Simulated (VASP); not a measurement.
NaCl: single point with PBE

Crystal: NaCl.

```
Na Cl
1.0
     0.00000    3.03184    3.03184
     3.03184    0.00000    3.03184
     3.03184    3.03184    0.00000
Na Cl
1 1
Cartesian
  0.0000 0.0000 0.0000
  3.0318 3.0318 3.0318
```

This cell differs from its parent crystal: Cs replaced by Na, lengths x 0.865, strained.

```yaml
Program: VASP 6.6.1
Task: single point
Functional: PBE
Potentials_or_basis: VASP PAW PBE potentials, release 64 (Na_pv, Cl)
Cutoff: 500 eV
k_mesh: 6 × 6 × 6
Occupations: gaussian, width 0.1 eV
Spin: no spin polarisation
```

```json
{
  "Pressure": "-2.9 GPa",
  "Band gap on the k mesh": "4.38 eV"
}
```

Levels at points of the mesh, in eV from the valence-band top:
| k point | band 4 | band 5 | band 6 | band 7 | band 8 | band 9 | band 10 | band 11 |
| --- | --- | --- | --- | --- | --- | --- | --- | --- |
| (0.00, 0.00, 0.00) | -12.26 | 0.00 | 0.00 | 0.00 | 4.38 | 10.82 | 10.82 | 10.82 |
| (0.50, 0.00, 0.00) | -12.09 | -1.36 | -0.17 | -0.17 | 6.85 | 8.97 | 10.39 | 10.39 |
| (0.50, 0.50, 0.00) | -12.06 | -1.16 | -0.42 | -0.42 | 6.87 | 8.15 | 9.89 | 12.94 |

Wall time 18 s on 1 thread of Intel Xeon 8259CL, on a shared host, peak memory 0.14 GiB.

Caveat: the cell differs from its parent crystal (Cs replaced by Na, lengths x 0.865, strained).
